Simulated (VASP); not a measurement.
Crystal: LaPdSeO.

```
CELL_PARAMETERS angstrom
4.08207 0.00000 0.00000
0.00000 4.08207 0.00000
0.00000 0.00000 8.82983
ATOMIC_POSITIONS crystal
Pd 0.25000 0.75000 0.50000
Pd 0.75000 0.25000 0.50000
La 0.25000 0.25000 0.13980
La 0.75000 0.75000 0.86020
Se 0.25000 0.25000 0.66980
Se 0.75000 0.75000 0.33020
O 0.25000 0.75000 0.00000
O 0.75000 0.25000 0.00000
```

Base run:

| Property | Result |
| --- | --- |
| Program | VASP 6.6.1 |
| Functional | PBE |
| Dispersion | D3(BJ) |
| Potentials or basis | VASP PAW PBE potentials, release 64 (Pd, La, Se, O) |
| Cutoff | 600 eV |
| k mesh | 5 × 5 × 2 |
| Occupations | gaussian, width 0.001 eV |
| Spin | no spin polarisation |

Its results: band gap on the k mesh zero (bands 33 and 34 overlap by 0.99 eV); pressure 1.0 GPa; largest force 0.631 eV/Å.

Problem. The run is repeated on the same cell with these changes: dispersion from D3(BJ) to none; occupations from gaussian, width 0.001 eV to fermi-dirac, width 0.0895 eV. What comes out?

Solution. Band gap on the k mesh zero (bands 33 and 34 overlap by 1.02 eV); pressure 4.8 GPa; largest force 0.846 eV/Å.

Caveats: spin-orbit coupling is left out, which moves the levels of the heavy elements; the cell stands under pressure (at least some runs).

Wall-clock times with 8 atoms in the input: PBE+D3(BJ) single point, 2.2 min; PBE single point, 2.2 min. They ran on one MPI rank of Intel Xeon (Emerald Rapids). Launch command: `mpirun -np 1 vasp_std > vasp.out`. Each time covers all that its run computed. The hosts were shared, so the times are rough.
